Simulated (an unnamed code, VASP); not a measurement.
One calculation of HfN, two programs

```
Hf N
1.0
     0.00000    2.20995    2.20995
     2.20995    0.00000    2.20995
     2.20995    2.20995    0.00000
Hf N
1 1
Direct
  0.00000 0.00000 0.00000
  0.50000 0.50000 0.50000
```

Change from the starting cell: volume scaled by 0.94.

Alike in both runs: task single point; functional PBEsol; k mesh 10 × 10 × 10; occupations fermi-dirac, width 0.05 eV; no spin polarisation.

|  | VASP | unnamed code |
| --- | --- | --- |
| version | VASP 6.6.1 | unnamed code |
| potentials or method | VASP PAW PBE potentials, release 64 (Hf_pv, N), cutoff 600 eV | all-electron LAPW, scalar-relativistic |

VASP gave:

```
gap on the k mesh at the Fermi level (eV) : none
pressure (GPa)                            : 15.2
```

Problem. Which values does the unnamed code return?

Solution. gap on the k mesh at the Fermi level (eV): none; pressure (GPa): 17.6.

VASP's potentials were made for PBE, not for PBEsol. A gap of «none» marks a metal or a gap that the smearing closes. The unnamed code ran all-electron here, and VASP with PAW potentials.

Neither program's run includes spin-orbit coupling.

How long it took:

|  | VASP | unnamed code |
| --- | --- | --- |
| wall time | not given | 19 s |
| run on | 1 core | 1 thread |
| processor | Intel Xeon Platinum 8259CL (Skylake/Cascade Lake) | AMD EPYC 7R13 (Zen 3) |
| launch command | `mpirun -np 1 vasp_std > vasp.out` | `dft run input.yaml --threads 1 --pin off --max-ram 3072MiB --backend cpu --events-out ev --progress --plain --runs-dir out` |

Each time is that of a single run on a shared host, so it is rough. A run may also have computed things that aren't shown. The unnamed code was a development build. These times show the scale of the cost.
